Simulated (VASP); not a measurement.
Input of a VASP 6.6.1 run:

File POSCAR:

```
Ge
1.0
   -1.6084200000      1.6084200000      1.8731800000
    1.6084200000     -1.6084200000      1.8731800000
    1.6084200000      1.6084200000     -1.8731800000
Ge
1
Direct
    0.5000000000      0.5000000000      0.0000000000
```

File INCAR.step1:

```
SYSTEM = Ge
PREC = Accurate
ENCUT = 520
EDIFF = 1E-5
ISMEAR = -1
SIGMA = 0.05
LREAL = .FALSE.
LASPH = .TRUE.
NELM = 100
ALGO = Normal
ISIF = 2
LWAVE = .TRUE.
LCHARG = .FALSE.
GGA = PE
NBANDS = 13
```

The input INCAR.step2:

```
SYSTEM = Ge
PREC = Accurate
ENCUT = 520
EDIFF = 1E-7
ISMEAR = -1
SIGMA = 0.05
LREAL = .FALSE.
LASPH = .TRUE.
NELM = 100
ALGO = Normal
ISIF = 2
LWAVE = .FALSE.
LCHARG = .FALSE.
METAGGA = R2SCAN
LHFCALC = .TRUE.
AEXX = 0.1
LMIXTAU = .TRUE.
PRECFOCK = Normal
ISTART = 1
NBANDS = 13
```

File KPOINTS:

```
regular mesh
0
G
  6 6 6
  0 0 0
```

Potentials or basis: VASP PAW PBE potentials, release 64 (Ge_d).

Command:

```console
$ cat potpaw_PBE.64/Ge_d/POTCAR > POTCAR
$ cp INCAR.step1 INCAR
$ mpirun -np 1 vasp_std > vasp.out
$ cp INCAR.step2 INCAR
$ mpirun -np 1 vasp_std > vasp.out
```

Predict the band gap on the k mesh.

zero (bands 7 and 8 overlap by 12.75 eV).

What does it give for the pressure?

-2.0 GPa.

Stress tensor (GPa, compression positive):
```
 1.53  0.00  0.00
 0.00  1.53  0.00
 0.00  0.00 -9.06
```

Caveat: the k points lie up to 0.43 Å⁻¹ apart, too coarse for converged energies and pressures of a metal; the PAW data sets were made with another functional, which shifts forces and pressure a little.

Run time: the r2SCANh single point behind this took 20 min on one MPI rank of AMD EPYC 9R45 (Zen 5). The host was shared with other jobs, which can slow a run.
